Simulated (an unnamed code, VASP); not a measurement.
**One calculation of C, two programs**

```
C
1.0
     4.25517    0.00000    0.00000
     0.00000    4.25517    0.00000
     0.00000    0.00000    1.28229
C
1
Direct
  0.50000 0.50000 0.50000
```

Alike in both runs: task relaxation of cell and atoms; functional PBEsol-based global hybrid with a share of 0.25 of exact exchange; k mesh 3 × 3 × 10; occupations fermi-dirac, width 0.05 eV; no spin polarisation.

|  | VASP | unnamed code |
| --- | --- | --- |
| version | VASP 6.6.1 | unnamed code |
| potentials or method | VASP PAW PBE potentials, release 64 (C) | unnamed-code PAW |
| plane-wave cutoff (eV) | 600 | 420 |
| valence electrons in the cell | 4 | 4 |

```tsv
	VASP	unnamed code	unnamed code less VASP
relaxed volume (Å³/atom)	19.26	23.00	+3.737
relaxed length of the cell vector where the two differ most in proportion (Å)	3.897	4.258	+0.3608
```

VASP's potentials were made for PBE, not for PBEsol-based global hybrid. One of these differences is far larger than is usual between the two programs; its cause wasn't traced.

The k mesh is coarse, so the values compare programs but aren't converged. Noted on VASP's run: the volume moved by over 15 %. Noted on the unnamed code's run: odd divisions of the mesh miss points on the zone boundary, where band edges often lie, so the gap on the mesh can be too wide; the plane-wave basis is chosen anew once the cell has moved, so the energies of steps on either side of that aren't comparable.

Run times:

|  | VASP | unnamed code |
| --- | --- | --- |
| wall time | not given | 24 s |
| run on | 1 core | 2 threads |
| processor | Intel Xeon 8259CL | AMD EPYC 7R13 (Zen 3) |
| GPUs | none | 1 NVIDIA H100 GPU |
| launch command | `mpirun -np 1 vasp_std > vasp.out` | not recorded |

Each run was timed once on a host shared with other jobs, which can slow it. The unnamed code's time covers its whole relaxation, of 5 steps. The unnamed code was a development build.
